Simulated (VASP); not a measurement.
Set up this calculation in VASP 6.6.1, as the native input.

```yaml
Task: single point
Functional: PBEsol
Dispersion: D3(BJ)
Potentials_or_basis: VASP PAW PBE potentials, release 64 (Mg, Se)
Cutoff: 600 eV
k_mesh: 8 × 8 × 8
Occupations: gaussian, width 0.02 eV
Spin: no spin polarisation
Dipole_correction: no
Further_INCAR_settings: ALGO = Normal; EDIFF = 1e-06; NBANDS = 11
```

The structure of MgSe (f.bd3) lies in POSCAR:

```
MgSe
1.0
    0.0000000000      2.9360813243      2.9360813243
    2.9360813243      0.0000000000      2.9360813243
    2.9360813243      2.9360813243      0.0000000000
Mg Se
1 1
Direct
    0.0000000000      0.0000000000      0.0000000000
    0.2500000000      0.2500000000      0.2500000000
```

The input as run:

INCAR

```
SYSTEM = MgSe
ALGO = Normal ; EDIFF = 1E-6
ENCUT = 600 ; GGA = PS
GGA_COMPAT = .FALSE. ; ISIF = 2
ISMEAR = 0 ; IVDW = 12
LASPH = .TRUE. ; LCHARG = .FALSE.
LREAL = .FALSE. ; LWAVE = .FALSE.
NBANDS = 11 ; NELM = 120
PREC = Accurate ; SIGMA = 0.02
```

KPOINTS

```
k-points
0
G
  8 8 8
  0 0 0
```

Potentials or basis: VASP PAW PBE potentials, release 64 (Mg, Se).

Run with:

```bash
$ cat potpaw_PBE.64/Mg/POTCAR potpaw_PBE.64/Se/POTCAR > POTCAR
$ mpirun -np 1 vasp_std > vasp.out
```

It gave:

```yaml
Pressure: 0.0 GPa
Band_gap_on_the_k_mesh: 2.66 eV, direct
Dispersion_energy_per_atom: -0.266 eV
```

Caveat: the PAW data sets were made with another functional, which shifts forces and pressure a little.

Wall time 16 s on 1 thread of Intel(R) Xeon(R) Platinum 8559C (Emerald Rapids) (shared host), peak memory 0.21 GiB.
